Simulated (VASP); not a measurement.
A run of VASP 6.6.1 is set up as follows.

INCAR

```
ALGO = Fast
EDIFF = 1E-7
ENCUT = 520
GGA = PS
ISIF = 2
ISMEAR = 0
LASPH = T
LCHARG = T
LELF = T
LREAL = F
LVHAR = T
LWAVE = F
NBANDS = 36
NELM = 80
PREC = Accurate
SIGMA = 0.15
```

KPOINTS

```
k-points
0
Gamma
  10 10 10
```

POSCAR

```
CoSi
1.0
    4.2213570654      0.0000000000      0.0000000000
    0.0000000000      4.5502939796      0.0000000000
    0.0000000000      0.0000000000      4.3858255225
Co Si
4 4
Direct
    0.1456446743      0.1456446743      0.1456446743
    0.3543553257      0.8543553257      0.6456446743
    0.6456446743      0.3543553257      0.8543553257
    0.8543553257      0.6456446743      0.3543553257
    0.8433288496      0.8433288496      0.8433288496
    0.6566711504      0.1566711504      0.3433288496
    0.3433288496      0.6566711504      0.1566711504
    0.1566711504      0.3433288496      0.6566711504
```

Potentials or basis: VASP PAW PBE potentials, release 64 (Co, Si).

Run with:

```console
$ cat potpaw_PBE.64/Co/POTCAR potpaw_PBE.64/Si/POTCAR > POTCAR
$ mpirun -np 1 vasp_std > vasp.out
```

**Question.** What does it give for the pressure?

**Answer.** 1.7 GPa.

**Question.** Estimate the largest force.

**Answer.** 0.154 eV/Å.

Forces in eV/Å, atoms in the order of the input:
```
Co   0.078 -0.094 -0.020
Co  -0.078  0.094 -0.020
Co   0.078  0.094  0.020
Co  -0.078 -0.094  0.020
Si   0.088 -0.081  0.097
Si  -0.088  0.081  0.097
Si   0.088  0.081 -0.097
Si  -0.088 -0.081 -0.097
```

Caveat: the cell differs from its parent crystal (strain -0.0375 x Voigt [1, -1, 0, 0, 0, 0]); the stress differs along the axes, from -8 to 12 GPa; the PAW data sets were made with another functional, which shifts forces and pressure a little; the run has no spin polarisation. Spin polarisation is off, so any magnetic state and its effect on volume and gap are missing.

Cost: the PBEsol single point behind this (8 atoms in its input) needed 7.9 min on one MPI rank of virtual AMD Turin. The host was shared, so the time is rough.
